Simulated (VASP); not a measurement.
Write the native input for VASP 6.6.1 that does the following.

| Quantity | Value |
| --- | --- |
| Task | single point |
| Functional | PBE |
| Potentials or basis | VASP PAW PBE potentials, release 64 (Sn_d, Ge_d) |
| Cutoff | 500 eV |
| k mesh | 3 × 3 × 3 |
| Occupations | gaussian, width 0.2 eV |
| Spin | no spin polarisation |
| Dipole correction | no |
| Further INCAR settings | ALGO = Normal; EDIFF = 1e-06; NBANDS = 58 |

The structure of Sn4Ge3 lies in POSCAR:

```
Sn4Ge3
1.0
   -3.5547093814      3.5547093814      3.5547093814
    3.5547093814     -3.5547093814      3.5547093814
    3.5547093814      3.5547093814     -3.5547093814
Sn Ge
4 3
Direct
    0.5000000000      0.5000000000      0.5000000000
    0.0000000000      0.0000000000      0.5000000000
    0.0000000000      0.5000000000      0.0000000000
    0.5000000000      0.0000000000      0.0000000000
    0.0000000000      0.5000000000      0.5000000000
    0.5000000000      0.0000000000      0.5000000000
    0.5000000000      0.5000000000      0.0000000000
```

The cell was generated, and may not be a known phase.

These files were run (other wordings do the same):

INCAR

```
SYSTEM = Sn4Ge3
  PREC = Accurate
  ENCUT = 500
  EDIFF = 1E-6
  ISMEAR = 0
  SIGMA = 0.2
  LREAL = .False.
  LASPH = .True.
  NELM = 120
  ALGO = Normal
  ISIF = 2
  LWAVE = .False.
  LCHARG = .False.
  GGA = PE
  NBANDS = 58
  GGA_COMPAT = .False.
```

KPOINTS

```
regular mesh
0
Gamma
  3 3 3
  0 0 0
```

Potentials or basis: VASP PAW PBE potentials, release 64 (Sn_d, Ge_d).

The run is started by

```sh
$ cat potpaw_PBE.64/Sn_d/POTCAR potpaw_PBE.64/Ge_d/POTCAR > POTCAR
$ mpirun -np 1 vasp_std > vasp.out
```

It gave:

| Quantity | Value |
| --- | --- |
| Pressure | -0.4 GPa |
| Band gap on the k mesh | zero (bands 49 and 50 overlap by 0.24 eV) |

Caveat: the k points lie up to 0.42 Å⁻¹ apart; semilocal functionals underestimate gaps, and a narrow one can read as zero; spin-orbit coupling is left out, which moves the levels of the heavy elements.

Wall time 57 s on 1 thread of Intel Xeon 8481C (shared host), peak memory 0.32 GiB.
